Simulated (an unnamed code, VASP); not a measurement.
One calculation of Ba2SeO, two programs

Contents of POSCAR:

```
Ba2SeO
1.0
    2.1564244442      1.2450122334      7.1736138322
   -2.1564244442      1.2450122334      7.1736138322
    0.0000000000     -2.4900244667      7.1736138322
O Se Ba
1 1 2
Direct
    1.0000000000      0.0000000000      0.0000000000
    0.5000000000      0.5000000000      0.5000000000
    0.2637296068      0.2637296068      0.2637296068
    0.7362703932      0.7362703932      0.7362703932
```

The input INCAR.step1:

```
SYSTEM = Ba2SeO
PREC = Accurate ; ENCUT = 520
ISMEAR = 0 ; SIGMA = 0.01
LREAL = .FALSE. ; LASPH = .TRUE.
NELM = 80 ; NBANDS = 24
GGA = PE ; ALGO = Normal
EDIFF = 1E-4 ; LWAVE = .TRUE.
LCHARG = .FALSE.
```

File INCAR.step2:

```
SYSTEM = Ba2SeO
PREC = Accurate ; ENCUT = 520
EDIFF = 1E-6 ; ISMEAR = 0
SIGMA = 0.01 ; LREAL = .FALSE.
LASPH = .TRUE. ; NELM = 80
ALGO = Normal ; ISIF = 2
LWAVE = .FALSE. ; LCHARG = .FALSE.
METAGGA = R2SCAN ; LMIXTAU = .TRUE.
NBANDS = 24 ; ISTART = 1
```

Contents of KPOINTS:

```
regular mesh
0
G
  6 6 6
  0 0 0
```

Input for the unnamed code:

```yaml
crystal:
  lattice:
    - [2.1564244442, 1.2450122334, 7.1736138322]
    - [-2.1564244442, 1.2450122334, 7.1736138322]
    - [0.0, -2.4900244667, 7.1736138322]
  atoms:
    - { symbol: O, position: [1.0, 0.0, 0.0] }
    - { symbol: Se, position: [0.5, 0.5, 0.5] }
    - { symbol: Ba, position: [0.2637296068, 0.2637296068, 0.2637296068] }
    - { symbol: Ba, position: [0.7362703932, 0.7362703932, 0.7362703932] }
kpoints:
  mp_grid: { grid: [6, 6, 6] }
hamiltonian:
  xc: r2scan
scf:
  occupations: { method: fixed }
  n_extra_bands: 5
output:
  forces: true
  stress: true
  eigenvalues: true
```

Alike in both runs: task single point; functional r2SCAN; k mesh 6 × 6 × 6; no spin polarisation.

```csv
,VASP,unnamed code
version,VASP 6.6.1,unnamed code
potentials or method,"VASP PAW PBE potentials, release 64 (O, Se, Ba_sv)","plane waves, PAW"
plane-wave cutoff (eV),520,500
occupations,"gaussian, width 0.01 eV",fixed
valence electrons in the cell,32,42
```

|  | VASP | unnamed code | unnamed code less VASP |
| --- | --- | --- | --- |
| gap on the k mesh at the Fermi level (eV) | 2.03 | 2.13 | +0.093 |
| pressure (GPa) | -0.6 | -1.5 | -0.81 |
| rms of the force components (eV/Å) | 0.041 | 0.029 | -0.0112 |

VASP's potentials were made for PBE, not for r2SCAN. Atom by atom the forces differ by 0.011 eV/Å (rms over components). VASP's potentials hold 32 valence electrons a cell and the unnamed code's 42, so a difference there can come from the potentials and not from the codes.

Neither program's run includes spin-orbit coupling.

Time and hardware:

- unnamed code: 9.3 s of wall time on 2 threads of an Arm Neoverse V1, started by `dft run input.yaml --threads 2 --pin off --max-ram 2764MiB --backend cpu --events-out ev --progress --plain --runs-dir out`.

Each run was timed once on a host shared with other jobs, which can slow it. A time includes anything else that the run computed. The unnamed code was a development build.
